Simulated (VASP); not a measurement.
# Tm3ZrO: relaxation of cell and atoms with PBE

Tm3ZrO:

```
CELL_PARAMETERS angstrom
4.74289 0.00000 0.00000
0.00000 4.74289 0.00000
0.00000 0.00000 4.74289
ATOMIC_POSITIONS crystal
Tm 0.50000 0.50000 0.00000
Tm 0.00000 0.50000 0.50000
Tm 0.50000 0.00000 0.50000
Zr 0.00000 0.00000 0.00000
O 0.50000 0.50000 0.50000
```

The cell was built from a structure type or drawn by symmetry, and may not be a known phase.

```yaml
Program: VASP 6.6.1
Task: relaxation of cell and atoms
Functional: PBE
Potentials_or_basis: VASP PAW PBE potentials, release 64 (Tm_3, Zr_sv, O), 4f in core
Cutoff: 600 eV
k_mesh: 8 × 8 × 8
Occupations: gaussian, width 0.1 eV
Spin: no spin polarisation
Dipole_correction: no
Mended: yes
Further_INCAR_settings: ALGO = Normal; EDIFF = 1e-07; IBRION = 2; EDIFFG = -0.01; NSW = 100; ISIF = 3
```

```yaml
Relaxed_volume: 21.59 Å³/atom
Relaxed_cell: a = 4.762 Å, b = 4.762 Å, c = 4.762 Å, α = 90.00°, β = 90.00°, γ = 90.00°
Space_group_after_relaxing_to_0.1_Å: Pm-3m (No. 221)
Energy_gained_by_relaxing: 0.7 meV/atom
Ionic_steps: 3
Pressure_after_relaxing: 0.0 GPa
Band_gap_on_the_k_mesh: zero (an odd number of electrons rules out a gap without spin polarisation)
```

The path:
| step | energy change (eV) | largest force (eV/Å) | pressure (GPa) | volume (Å³) |
| --- | --- | --- | --- | --- |
| 1 | 0.0000 | 0.0000 | 0.94 | 106.69 |
| 2 | -0.0027 | 0.0000 | -0.48 | 108.64 |
| 3 | -0.0037 | 0.0000 | -0.01 | 107.97 |

Final structure:
```
CELL_PARAMETERS angstrom
4.76170 0.00000 0.00000
0.00000 4.76170 0.00000
0.00000 0.00000 4.76170
ATOMIC_POSITIONS crystal
Tm 0.50000 0.50000 0.00000
Tm 0.00000 0.50000 0.50000
Tm 0.50000 0.00000 0.50000
Zr 0.00000 0.00000 0.00000
O 0.50000 0.50000 0.50000
```

Levels at points of the mesh, in eV from the Fermi level:
```csv
k point,band 20,band 21,band 22,band 23,band 24,band 25,band 26,band 27
"(0.00, 0.00, 0.00)",-2.28,-1.33,-1.33,-1.33,1.80,1.80,1.80,3.46
"(0.50, 0.00, 0.00)",-1.08,-0.24,0.04,0.30,0.30,0.63,0.63,1.66
"(0.50, 0.50, 0.00)",-1.17,-1.17,0.04,0.04,0.26,0.40,1.50,1.50
"(0.50, 0.50, 0.50)",-1.42,-1.42,0.93,0.93,0.93,1.23,1.23,2.08
```

It took 3.6 min on 1 thread of Intel(R) Xeon(R) 6975P-C (Granite Rapids), on a shared host, peak memory 0.32 GiB.

Caveat: spin-orbit coupling is left out, which moves the levels of the heavy elements; the 4f electrons are frozen in the core, so they carry no moment and show no levels; an odd number of electrons without spin polarisation forces a metal; a magnetic or distorted state may lie lower; the run has no spin polarisation. With open d or f shells a metallic result of PBE can be an artefact of self-interaction; +U or a hybrid may open a gap.
